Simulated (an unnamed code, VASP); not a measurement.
## TiO2 in VASP and in the unnamed code

```
Ti O
1.0
     0.00000    4.17867    4.17867
     4.17867    0.00000    4.17867
     4.17867    4.17867    0.00000
Ti O
4 8
Cartesian
  3.1340 3.1340 5.2233
  5.2233 3.1340 3.1340
  3.1340 5.2233 3.1340
  5.2233 5.2233 5.2233
  3.2659 3.2659 3.2659
  5.0915 3.2659 5.0915
  5.0915 5.0915 3.2659
  3.2659 5.0915 5.0915
  5.3552 5.3552 7.1808
  7.1808 5.3552 5.3552
  5.3552 7.1808 5.3552
  7.1808 7.1808 7.1808
```

Alike in both runs: functional r2SCAN; k mesh 6 × 6 × 6; occupations gaussian, width 0.02 eV; no spin polarisation.

The unnamed code relaxed the structure, and its values are those at the end. VASP's run is a single point on that final structure, the one shown.

|  | VASP | unnamed code |
| --- | --- | --- |
| version | VASP 6.6.1 | unnamed code |
| potentials or method | VASP PAW PBE potentials, release 64 (Ti_sv, O) | scalar-relativistic, plane waves, PAW |
| plane-wave cutoff (eV) | 520 | 500 |
| valence electrons in the cell | 96 | 96 |

VASP gave:

* gap on the k mesh at the Fermi level (eV): 2.20
* least direct gap on the mesh (eV): 2.24
* pressure (GPa): 1.3
* rms of the force components (eV/Å): 0.045

Problem. What did the unnamed code give for the same quantities?

Solution. gap on the k mesh at the Fermi level (eV): 2.19; least direct gap on the mesh (eV): 2.23; pressure (GPa): 0.0; rms of the force components (eV/Å): 0.000.

VASP's potentials were made for PBE, not for r2SCAN.

Cost of the runs:

|  | VASP | unnamed code |
| --- | --- | --- |
| wall time | not given | 48 s |
| run on | 1 core | 2 threads |
| processor | AMD EPYC 7R13 | AMD EPYC 7R43 (Zen 3) |
| launch command | `mpirun -np 1 vasp_std > vasp.out` | `dft run input.yaml --threads 2 --pin off --max-ram 5120MiB --backend cpu --events-out ev --progress --plain --runs-dir out` |

Each time is that of a single run on a host shared with other jobs, which can slow it. The unnamed code's time covers its whole relaxation, of 5 steps. The unnamed code was a development build.
